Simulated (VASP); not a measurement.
Here is a VASP 6.6.1 calculation.

The input INCAR:

```
PREC = Accurate ; ENCUT = 600
EDIFF = 1E-6 ; ISMEAR = 0
SIGMA = 0.15 ; LREAL = F
LASPH = T ; NELM = 120
ALGO = Normal ; ISIF = 2
LWAVE = F ; LCHARG = T
GGA = PE ; LELF = T
LVHAR = T ; NBANDS = 21
GGA_COMPAT = F
```

Contents of KPOINTS:

```
regular mesh
0
Gamma
  3 3 3
```

File POSCAR:

```
Be3Se2S
1.0
    2.9438258828      1.6996186659      3.5972628609
   -2.9438258828      1.6996186659      3.5972628609
    0.0000000000     -3.3992373318      3.5972628609
Be Se S
3 2 1
Direct
    0.5000000000      0.5000000000      0.0000000000
    0.0000000000      0.5000000000      0.5000000000
    0.5000000000      0.0000000000      0.5000000000
    0.2069537605      0.2069537605      0.2069537605
    0.7930462395      0.7930462395      0.7930462395
    0.5000000000      0.5000000000      0.5000000000
```

Potentials or basis: VASP PAW PBE potentials, release 64 (Be, Se, S).

Launch:

```bash
$ cat potpaw_PBE.64/Be/POTCAR potpaw_PBE.64/Se/POTCAR potpaw_PBE.64/S/POTCAR > POTCAR
$ mpirun -np 1 vasp_std > vasp.out
```

**Question.** Estimate the pressure.

**Answer.** 0.0 GPa.

**Question.** Estimate the largest force.

**Answer.** 0.043 eV/Å.

Forces in eV/Å, atoms in the order of the input:
```
Be   0.000  0.000  0.000
Be   0.000  0.000  0.000
Be   0.000  0.000  0.000
Se   0.000  0.000  0.043
Se   0.000  0.000 -0.043
S    0.000  0.000  0.000
```

Caveat: the k points lie up to 0.45 Å⁻¹ apart.

Cost: the PBE single point behind this (6 atoms in its input) took 24 s (wall time) on one MPI rank of Intel Xeon (Emerald Rapids). The host was shared with other jobs.
